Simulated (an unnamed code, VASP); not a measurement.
**P in VASP and in the unnamed code**

```
P
1.0
    -1.69151    2.51517    1.85894
     1.69151   -2.51517    1.85894
     1.69151    2.51517   -1.85894
P
2
Direct
  0.69669 0.94669 0.75000
  0.30331 0.05331 0.25000
```

Alike in both runs: task single point; functional PBE-based screened hybrid with a share of 0.25 of exact exchange and HFSCREEN = 0.6; k mesh 6 × 6 × 6; occupations fermi-dirac, width 0.05 eV; no spin polarisation.

```csv
,VASP,unnamed code
version,VASP 6.6.1,unnamed code
potentials or method,"VASP PAW PBE potentials, release 64 (P)",unnamed-code PAW
plane-wave cutoff (eV),520,420
valence electrons in the cell,10,10
```

The unnamed code gave:

```
gap on the k mesh at the Fermi level (eV)                     : none
pressure (GPa)                                                : 1.3
traceless stress, the component that is largest in VASP (GPa) : 0.41
rms of the force components (eV/Å)                            : 0.066
```

Question: What did VASP give for the same quantities?

Answer: gap on the k mesh at the Fermi level (eV): none; pressure (GPa): 0.7; traceless stress, the component that is largest in VASP (GPa): 0.59; rms of the force components (eV/Å): 0.024.

VASP's potentials were made for PBE, not for PBE-based screened hybrid. Atom by atom the forces differ by 0.041 eV/Å (rms over components). A gap of «none» marks a metal or a gap that the smearing closes.

The k mesh is coarse, so the values compare programs but aren't converged.

Run times:

- unnamed code: 13 s of wall time on 2 threads of an Arm Neoverse V2, started by `dft run input.yaml --threads 2 --pin off --max-ram 5632MiB --backend cpu --events-out ev --progress --plain --runs-dir out`.

Each run was timed once on a shared host, so it is rough. A run may also have computed things that aren't shown. The unnamed code was a development build.
